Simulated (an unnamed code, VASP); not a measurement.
# MoS2: VASP beside the unnamed code

INCAR

```
PREC     = Accurate       # precision mode
ENCUT    = 400            # plane-wave cutoff, eV
EDIFF    = 1E-6           # SCF threshold, eV
ISMEAR   = -1             # smearing method
SIGMA    = 0.02           # smearing width, eV
LREAL    = False          # projectors in reciprocal space
LASPH    = True           # aspherical terms in the spheres
NELM     = 120            # most SCF steps
ALGO     = Normal         # electronic algorithm
ISIF     = 2              # what is computed and relaxed
LWAVE    = False          # write WAVECAR
LCHARG   = False          # write CHGCAR
LDIPOL   = True         
IDIPOL   = 3            
DIPOL    = 0.5 0.5 0.299
GGA      = PE             # functional
NBANDS   = 20             # bands
GGA_COMPAT= False        
NELMDL   = -8
```

KPOINTS

```
Automatic mesh
0
Gamma
  6 6 1
```

POSCAR

```
MoS2
1.0
    3.2137650104      0.0000000000      0.0000000000
   -1.6068825052      2.7832021408      0.0000000000
    0.0000000000      0.0000000000     30.1028110312
Mo S
1 2
Direct
    0.0000000000      0.0000000000      0.2989754010
    0.3333333333      0.6666666667      0.3506585513
    0.6666666667      0.3333333333      0.2472922507
```

Input for the unnamed code:

```yaml
crystal:
  lattice:
    - [3.2137650104, 0.0, 0.0]
    - [-1.6068825052, 2.7832021408, 0.0]
    - [0.0, 0.0, 30.1028110312]
  atoms:
    - { symbol: Mo, position: [0.0, 0.0, 0.298975401] }
    - { symbol: S, position: [0.3333333333, 0.6666666667, 0.3506585513] }
    - { symbol: S, position: [0.6666666667, 0.3333333333, 0.2472922507] }
  periodic: [true, true, false]
kpoints:
  mp_grid: { grid: [6, 6, 1] }
hamiltonian:
  xc: pbe
scf:
  occupations: { method: fermi_dirac, width: 0.02 }
  n_extra_bands: 4
output:
  forces: true
  stress: true
  eigenvalues: true
```

Alike in both runs: task single point; functional PBE; k mesh 6 × 6 × 1; occupations fermi-dirac, width 0.02 eV; no spin polarisation.

```csv
,VASP,unnamed code
version,VASP 6.6.1,unnamed code
potentials or method,"VASP PAW PBE potentials, release 64 (Mo_sv, S)","plane waves, PAW"
plane-wave cutoff (eV),400,420
valence electrons in the cell,26,26
```

The unnamed code gave:

```
rms of the force components (eV/Å) : 0.109
```

Question: Which values does VASP return?

Answer: rms of the force components (eV/Å): 0.106.

Atom by atom the forces differ by 0.002 eV/Å (rms over components).

The k mesh is coarse, so the values compare programs but aren't converged.

How long it took:

|  | VASP | unnamed code |
| --- | --- | --- |
| wall time | not given | 1.2 s |
| run on | 1 core | 4 threads |
| processor | Intel Xeon 8259CL | Arm Neoverse V1 |
| launch command | `mpirun -np 1 vasp_std > vasp.out` | `dft run input.yaml --threads 4 --pin off --max-ram 4608MiB --backend cpu --events-out ev --progress --plain --runs-dir out` |

Each time is that of a single run on a host shared with other jobs, which can slow it. A run may also have computed things that aren't shown. The unnamed code was a development build. These times show the scale of the cost.
